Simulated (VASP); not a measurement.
# TiAl3Ni2 (P-3m1) in VASP: a series of runs, part 3 of 3

VASP 6.6.1. Earlier steps stand in the parts before.

**4. Relaxation of shape and atoms at fixed volume, PBE (14.12 Å³/atom)**

This run uses another cell than the first one, of 14.12 Å³/atom.

INCAR

```
SYSTEM = TiAl3Ni2
PREC     = Accurate       ! precision mode
ENCUT    = 600            ! plane-wave cutoff, eV
EDIFF    = 1E-6           ! SCF threshold, eV
ISMEAR   = 0              ! smearing method
SIGMA    = 0.1            ! smearing width, eV
LREAL    = .FALSE.        ! projectors in reciprocal space
LASPH    = .TRUE.         ! aspherical terms in the spheres
NELM     = 80             ! most SCF steps
ALGO     = Fast           ! electronic algorithm
ISIF     = 4              ! what is computed and relaxed
LWAVE    = .FALSE.        ! write WAVECAR
LCHARG   = .FALSE.        ! write CHGCAR
GGA      = PE             ! functional
IBRION   = 2              ! ionic algorithm
NSW      = 50             ! ionic steps
EDIFFG   = -0.01          ! ionic threshold
```

KPOINTS

```
Automatic mesh
0
G
  12 12 8
  0 0 0
```

POSCAR

```
TiAl3Ni2
1.0
    4.2241011393      0.0000000292      0.0000000000
   -2.1120505949      3.6581788802      0.0000000000
    0.0000000000      0.0000000000      5.4837414333
Ti Al Ni
1 3 2
Direct
    0.0000000000      0.0000000000      0.5000000000
    0.3333333333      0.6666666667      0.2537020000
    0.6666666667      0.3333333333      0.7462980000
    0.0000000000      0.0000000000      0.0000000000
    0.3333333333      0.6666666667      0.7532830000
    0.6666666667      0.3333333333      0.2467170000
```

Potentials or basis: VASP PAW PBE potentials, release 64 (Ti_sv, Al, Ni).

Command:

```console
$ cat potpaw_PBE.64/Ti_sv/POTCAR potpaw_PBE.64/Al/POTCAR potpaw_PBE.64/Ni/POTCAR > POTCAR
$ mpirun -np 1 vasp_std > vasp.out
```

OUTCAR:

```text
SYSTEM = TiAl3Ni2
   PREC = Accurate
   ENCUT = 600
   EDIFF = 1E-6
   ISMEAR = 0
   LREAL = .FALSE.
   LASPH = .TRUE.
   NELM = 80
   ISIF = 4
   GGA = PE
   IBRION = 2
   NSW = 50
   EDIFFG = -0.01

 ion  position               nearest neighbor table
   1  0.000  0.000  0.500-   4 2.74   4 2.74   2 2.79   3 2.79   2 2.79   3 2.79   3 2.79   2 2.79
                             6 2.81   5 2.81   6 2.81   5 2.81   6 2.81   5 2.81
   2  0.333  0.667  0.254-   6 2.44   6 2.44   6 2.44   5 2.74   5 2.74   1 2.79   1 2.79   1 2.79
                             4 2.81   4 2.81   4 2.81
   3  0.667  0.333  0.746-   5 2.44   5 2.44   5 2.44   6 2.74   6 2.74   1 2.79   1 2.79   1 2.79
                             4 2.81   4 2.81   4 2.81
   4  0.000  0.000  0.000-   1 2.74   1 2.74   6 2.79   5 2.79   5 2.79   6 2.79   6 2.79   5 2.79
                             3 2.81   2 2.81   2 2.81   3 2.81   2 2.81   3 2.81
   5  0.333  0.667  0.753-   3 2.44   3 2.44   3 2.44   2 2.74   2 2.74   4 2.79   4 2.79   4 2.79
                             1 2.81   1 2.81   1 2.81
   6  0.667  0.333  0.247-   2 2.44   2 2.44   2 2.44   3 2.74   3 2.74   4 2.79   4 2.79   4 2.79
                             1 2.81   1 2.81   1 2.81

  LATTYP: Found a hexagonal cell.
 ALAT       =     4.2241011393
 C/A-ratio  =     1.2982031567

  Lattice vectors:

 A1 = (   4.2241011393,   0.0000000292,   0.0000000000)
 A2 = (  -2.1120505949,   3.6581788802,   0.0000000000)
 A3 = (   0.0000000000,   0.0000000000,   5.4837414333)

Analysis of symmetry for initial positions (statically):
=====================================================================
 Subroutine PRICEL returns:
 Original cell was already a primitive cell.

 Routine SETGRP: Setting up the symmetry group for a
 hexagonal supercell.

 Subroutine GETGRP returns: Found 12 space group operations
 (whereof 12 operations were pure point group operations)
 out of a pool of 24 trial point group operations.

The static configuration has the point symmetry D_3d.

Analysis of symmetry for dynamics (positions and initial velocities):
=====================================================================
 Subroutine PRICEL returns:
 Original cell was already a primitive cell.

 Routine SETGRP: Setting up the symmetry group for a
 hexagonal supercell.

 Subroutine GETGRP returns: Found 12 space group operations
 (whereof 12 operations were pure point group operations)
 out of a pool of 24 trial point group operations.

The dynamic configuration has the point symmetry D_3d.

 Subroutine INISYM returns: Found 12 space group operations
 (whereof 12 operations are pure point group operations),
 and found     1 'primitive' translations

----------------------------------------------------------------------------------------

                                     Primitive cell

  volume of cell :      84.7376

  direct lattice vectors                    reciprocal lattice vectors
     4.224101139  0.000000029  0.000000000     0.236736755  0.136680031  0.000000000
    -2.112050595  3.658178880  0.000000000    -0.000000002  0.273360059  0.000000000
     0.000000000  0.000000000  5.483741433     0.000000000  0.000000000  0.182357249

  length of vectors
     4.224101139  4.224101139  5.483741433     0.273360059  0.273360059  0.182357249

  position of ions in fractional coordinates (direct lattice)
     0.000000000  0.000000000  0.500000000
     0.333333333  0.666666667  0.253702000
[... 65 lines left out ...]
  0.000000  0.166667  0.125000      6.000000
 [... further k-points ...]
   k-points           NKPTS =    131   k-points in BZ     NKDIM =    131   number of bands    NBANDS=     24
   number of dos      NEDOS =    301   number of ions     NIONS =      6
   total plane-waves  NPLWV =  62208
   dimension x,y,z NGX =    36 NGY =   36 NGZ =   48
   dimension x,y,z NGXF=    72 NGYF=   72 NGZF=   96
   ions per type =               1   3   2
   NGX,Y,Z   is equivalent  to a cutoff of  14.17, 14.17, 14.55 a.u.
   NGXF,Y,Z  is equivalent  to a cutoff of  28.34, 28.34, 29.10 a.u.
 SYSTEM =  TiAl3Ni2
   PREC   = accura    normal or accurate (medium, high low for compatibility)
   ISTART =      0    job   : 0-new  1-cont  2-samecut
   ICHARG =      2    charge: 1-file 2-atom 10-const
   ISPIN  =      1    spin polarized calculation?
   LNONCOLLINEAR =      F non collinear calculations
   LSORBIT =      F    spin-orbit coupling
   LASPH  =      T    aspherical Exc in radial PAW
   ENCUT  =  600.0 eV  44.10 Ry    6.64 a.u.   8.44  8.44 10.95*2*pi/ulx,y,z
   NELM   =     80;   NELMIN=  2; NELMDL= -5     # of ELM steps
   EDIFF  = 0.1E-05   stopping-criterion for ELM
   LREAL  =      F    real-space projection
   EDIFFG = -.1E-01   stopping-criterion for IOM
   NSW    =     50    number of steps for IOM
   IBRION =      2    ionic relax: 0-MD 1-quasi-New 2-CG
   NFREE  =      1    steps in history (QN), initial steepest desc. (CG)
   ISIF   =      4    stress and relaxation
   ISYM   =      2    0-nonsym 1-usesym 2-fastsym
   POTIM  = 0.5000    time-step for ionic-motion
   TEBEG  =    0.0;   TEEND  =   0.0 temperature during run
   PSTRESS=    0.0 pullay stress
   NELECT =      41.0000    total number of electrons
   NUPDOWN=      -1.0000    fix difference up-down
   EMIN   =  10.00;   EMAX   =-10.00  energy-range for DOS
   EFERMI =   0.00;   METHOD = LEGACY
   ISMEAR =     0;   SIGMA  =   0.10  broadening in eV -4-tet -1-fermi 0-gaus
   EFERMI_NEDOS =   21; number of points for ismear=-14 and -15
   IALGO  =     68    algorithm
   IMIX   =      4    mixing-type and parameters
     AMIX     =   0.40;   BMIX     =  1.00
     AMIX_MAG =   1.60;   BMIX_MAG =  1.00
  volume/ion in A,a.u.               =      14.12        95.31
  Fermi-wavevector in a.u.,A,eV,Ry     =   1.285220  2.428713 22.473963  1.651790
  Thomas-Fermi vector in A             =   2.417367
   LORBIT       =      0    0 simple, 1 ext, 2 COOP (PROOUT), +10 PAW based schemes
   GGA     = PE    functional components
   LHFCALC =     F    Hartree Fock is set to
   AEXX    =    0.0000 exact exchange contribution
   IVDW    =     0    specifies the selected vdW correction
   LEPSILON=     F    determine dielectric tensor
   LRPA    =     F    only Hartree local field effects (RPA)
 conjugate gradient relaxation of ions
 non-spin polarized calculation
 RMM-DIIS sequential band-by-band and
 Gauss-broadening in eV      SIGMA  =   0.10
  energy-cutoff  :      600.00
  volume of cell :       84.74
 maximum number of plane-waves:      2902
 NGX is ok and might be reduce to    36

--------------------------------------- Ionic step        1  -------------------------------------------

 number of electron      41.0000014 magnetization

 Free energy of the ion-electron system (eV)
  ---------------------------------------------------
  ext. energy  EPLUGINS =         0.00000000
  ---------------------------------------------------
  free energy    TOTEN  =       -33.02704972 eV

  energy without entropy =      -33.00936924  energy(sigma->0) =      -33.01820948

------------------------ aborting loop EDIFF was not reached (unconverged)  ----------------------------

  FORCE on cell =-STRESS in cart. coord.  units (eV):
  Direction    XX          YY          ZZ          XY          YZ          ZX
  --------------------------------------------------------------------------------------
  -------------------------------------------------------------------------------------
  Total       -2.3323175     -2.3323175     -2.1287679     -0.0000000      0.0000000     -0.0000000
  in kB      -44.0983192    -44.0983192    -40.2497022     -0.0000000      0.0000000     -0.0000000
  external PRESSURE =     -42.8154468 kB  Pullay stress =       0.0000000 kB
[... 187 lines left out ...]
--------------------------------------- Ionic step        6  -------------------------------------------

 number of electron      41.0000013 magnetization

 Free energy of the ion-electron system (eV)
  ---------------------------------------------------
  ext. energy  EPLUGINS =         0.00000000
  ---------------------------------------------------
  free energy    TOTEN  =       -33.04629044 eV

  energy without entropy =      -33.02830751  energy(sigma->0) =      -33.03729898

 E-fermi :   8.7199     XC(G=0): -11.3960

 val. band max:        8.7176039220   @ k =  -0.0833   0.3333   0.3750
 cond. band min:       8.7214707533   @ k =   0.0000   0.2500   0.1250
 fundamental gap:      0.0038668313
 Fermi energy:         8.7198530710

 k-point     1 :       0.0000    0.0000    0.0000
  band No.  band energies     occupation
      1     -48.2587      2.00000
      2     -24.5651      2.00000
      3     -24.5651      2.00000
      4     -24.4574      2.00000
      5      -1.3083      2.00000
      6       2.9374      2.00000
[... 637 lines left out ...]
     23      10.0932      0.00000
     24      10.4632      0.00000

 [... further k-points ...]
[... 5 lines left out ...]
  --------------------------------------------------------------------------------------
  -------------------------------------------------------------------------------------
  Total       -1.9417668     -1.9417668     -1.9447053     -0.0000000      0.0000000      0.0000000
  in kB      -36.7139775    -36.7139775    -36.7695371     -0.0000000      0.0000000      0.0000000
  external PRESSURE =     -36.7324974 kB  Pullay stress =       0.0000000 kB
[... 21 lines left out ...]
  FREE ENERGIE OF THE ION-ELECTRON SYSTEM (eV)
  ---------------------------------------------------
  free  energy   TOTEN  =       -33.0462904440 eV

  energy  without entropy=      -33.0283075132  energy(sigma->0) =      -33.03729898

 reached required accuracy - stopping structural energy minimisation
```

It took 28 min on 1 thread of AMD EPYC 9R45 (Zen 5), shared host; peak memory 0.49 GiB.

What came out:

| Quantity | Value |
| --- | --- |
| Free energy | -33.0463 eV |
| Energy gained by relaxing | 3.2 meV/atom |
| Ionic steps | 6 |
| Pressure after relaxing | -3.7 GPa |
| Band gap on the k mesh | zero (an odd number of electrons rules out a gap without spin polarisation) |

Forces on the atoms (eV/Å):
```
Ti   0.000  0.000  0.000
Al   0.000  0.000  0.003
Al   0.000  0.000 -0.003
Al   0.000  0.000  0.000
Ni   0.000  0.000 -0.001
Ni   0.000  0.000  0.001
```

The path:
| step | energy change (eV) | largest force (eV/Å) | pressure (GPa) | volume (Å³) |
| --- | --- | --- | --- | --- |
| 1 | 0.0000 | 0.0334 | -4.28 | 84.74 |
| 2 | -0.0189 | 0.0260 | -3.72 | 84.74 |
| 3 | -0.0191 | 0.0130 | -3.67 | 84.74 |
| 4 | -0.0191 | 0.0164 | -3.61 | 84.74 |
| 5 | -0.0192 | 0.0100 | -3.66 | 84.74 |
| 6 | -0.0192 | 0.0029 | -3.67 | 84.74 |

Final structure:
```cif
data_structure
_symmetry_space_group_name_H-M 'P 1'
_symmetry_Int_Tables_number 1
_cell_length_a 4.2204
_cell_length_b 4.2204
_cell_length_c 5.4934
_cell_angle_alpha 90.000
_cell_angle_beta 90.000
_cell_angle_gamma 120.000
_cell_volume 84.74
loop_
_atom_site_label
_atom_site_type_symbol
_atom_site_fract_x
_atom_site_fract_y
_atom_site_fract_z
_atom_site_occupancy
Ti1 Ti 0.00000 0.00000 0.50000 1
Al1 Al 0.33333 0.66667 0.25492 1
Al2 Al 0.66667 0.33333 0.74508 1
Al3 Al 0.00000 0.00000 0.00000 1
Ni1 Ni 0.33333 0.66667 0.75218 1
Ni2 Ni 0.66667 0.33333 0.24782 1
```

**5. Relaxation of shape and atoms at fixed volume, PBE (14.53 Å³/atom)**

This run uses another cell than the first one, of 14.53 Å³/atom.

INCAR

```
SYSTEM = TiAl3Ni2
ALGO = Fast ; EDIFF = 1E-6
EDIFFG = -0.01 ; ENCUT = 600
GGA = PE ; IBRION = 2
ISIF = 4 ; ISMEAR = 0
LASPH = .TRUE. ; LCHARG = .FALSE.
LREAL = .FALSE. ; LWAVE = .FALSE.
NELM = 100 ; NSW = 50
PREC = Accurate ; SIGMA = 0.1
```

KPOINTS

```
k-points
0
G
  12 12 8
  0 0 0
```

POSCAR

```
TiAl3Ni2
1.0
    4.2602286744      0.0000000294      0.0000000000
   -2.1301143627      3.6894662432      0.0000000000
    0.0000000000      0.0000000000      5.5481526739
Ti Al Ni
1 3 2
Direct
    0.0000000000      0.0000000000      0.5000000000
    0.3333333333      0.6666666667      0.2545975226
    0.6666666667      0.3333333333      0.7454024774
    0.0000000000      0.0000000000      0.0000000000
    0.3333333333      0.6666666667      0.7517608929
    0.6666666667      0.3333333333      0.2482391071
```

Command:

```console
$ cat potpaw_PBE.64/Ti_sv/POTCAR potpaw_PBE.64/Al/POTCAR potpaw_PBE.64/Ni/POTCAR > POTCAR
$ mpirun -np 1 vasp_std > vasp.out
```

Wall time 31 min (1 thread of AMD EPYC 9R45 (Zen 5), shared host); peak memory 0.49 GiB.

The run converged. Its results:

```yaml
Free_energy: -32.9657 eV
Energy_gained_by_relaxing: 7.7 meV/atom
Ionic_steps: 5
Pressure_after_relaxing: -6.8 GPa
Largest_force_after_relaxing: 0.006 eV/Å
Band_gap_on_the_k_mesh: zero (an odd number of electrons rules out a gap without spin polarisation)
```

Forces in eV/Å, atoms in the order of the input:
```
Ti   0.000  0.000  0.000
Al   0.000  0.000  0.005
Al   0.000  0.000 -0.005
Al   0.000  0.000  0.000
Ni   0.000  0.000 -0.006
Ni   0.000  0.000  0.006
```

The path:
```csv
step,energy change (eV),largest force (eV/Å),pressure (GPa),volume (Å³)
1,0.0000,0.0425,-8.48,87.21
2,-0.0456,0.0278,-6.87,87.21
3,-0.0460,0.0066,-6.79,87.21
4,-0.0460,0.0112,-6.80,87.21
5,-0.0461,0.0064,-6.82,87.21
```

Final structure:
```cif
data_structure
_symmetry_space_group_name_H-M 'P 1'
_symmetry_Int_Tables_number 1
_cell_length_a 4.2559
_cell_length_b 4.2559
_cell_length_c 5.5595
_cell_angle_alpha 90.000
_cell_angle_beta 90.000
_cell_angle_gamma 120.000
_cell_volume 87.21
loop_
_atom_site_label
_atom_site_type_symbol
_atom_site_fract_x
_atom_site_fract_y
_atom_site_fract_z
_atom_site_occupancy
Ti1 Ti 0.00000 0.00000 0.50000 1
Al1 Al 0.33333 0.66667 0.25606 1
Al2 Al 0.66667 0.33333 0.74394 1
Al3 Al 0.00000 0.00000 0.00000 1
Ni1 Ni 0.33333 0.66667 0.75057 1
Ni2 Ni 0.66667 0.33333 0.24943 1
```

Levels at points of the mesh, in eV from the Fermi level:
| k point | band 16 | band 17 | band 18 | band 19 | band 20 | band 21 | band 22 | band 23 | band 24 |
| --- | --- | --- | --- | --- | --- | --- | --- | --- | --- |
| (0.00, 0.00, 0.00) | -1.61 | -1.18 | -0.58 | -0.58 | 0.70 | 0.70 | 0.70 | 1.76 | 1.76 |
| (0.50, 0.00, 0.00) | -1.71 | -1.61 | -1.33 | -1.29 | -0.80 | -0.70 | -0.26 | 0.73 | 1.09 |
| (0.00, 0.00, 0.50) | -1.74 | -0.42 | -0.25 | -0.25 | 0.57 | 0.57 | 2.05 | 2.05 | 2.10 |
| (0.50, 0.00, 0.50) | -1.81 | -1.59 | -1.38 | -1.37 | -0.30 | 0.15 | 0.83 | 0.92 | 1.11 |

Spin polarisation is off, so any magnetic state and its effect on volume and gap are missing.

**6. The runs side by side**

```tsv
task	cell	cutoff (eV)	second try	gap on the mesh (eV)	pressure (GPa)	largest force (eV/Å)
single point	a = 4.183, b = 4.183, c = 5.430 Å, angles 90.0, 90.0, 120.0°, 6 atoms, atomic positions A	550	not_converged	none	0.1	0.01
single point	a = 4.145, b = 4.145, c = 5.364 Å, angles 90.0, 90.0, 120.0°, 6 atoms, atomic positions B	550	not_converged	none	4.4	0.01
relaxation of shape and atoms at fixed volume	relaxed from a = 4.224, b = 4.224, c = 5.484 Å, angles 90.0, 90.0, 120.0°, 6 atoms, atomic positions A	600	-	none	-3.7	-
relaxation of shape and atoms at fixed volume	relaxed from a = 4.260, b = 4.260, c = 5.548 Å, angles 90.0, 90.0, 120.0°, 6 atoms, atomic positions C	600	-	none	-6.8	0.01
```

Alike in all rows: level PBE; potentials or basis VASP PAW PBE potentials, release 64 (Ti_sv, Al, Ni); no spin polarisation; k mesh 12 × 12 × 8; smearing gaussian 0.1 eV.

Caveats: the cell stands under pressure (at least some runs).

Total energies depend on the potentials used, so only differences within one code and one set of settings carry meaning.
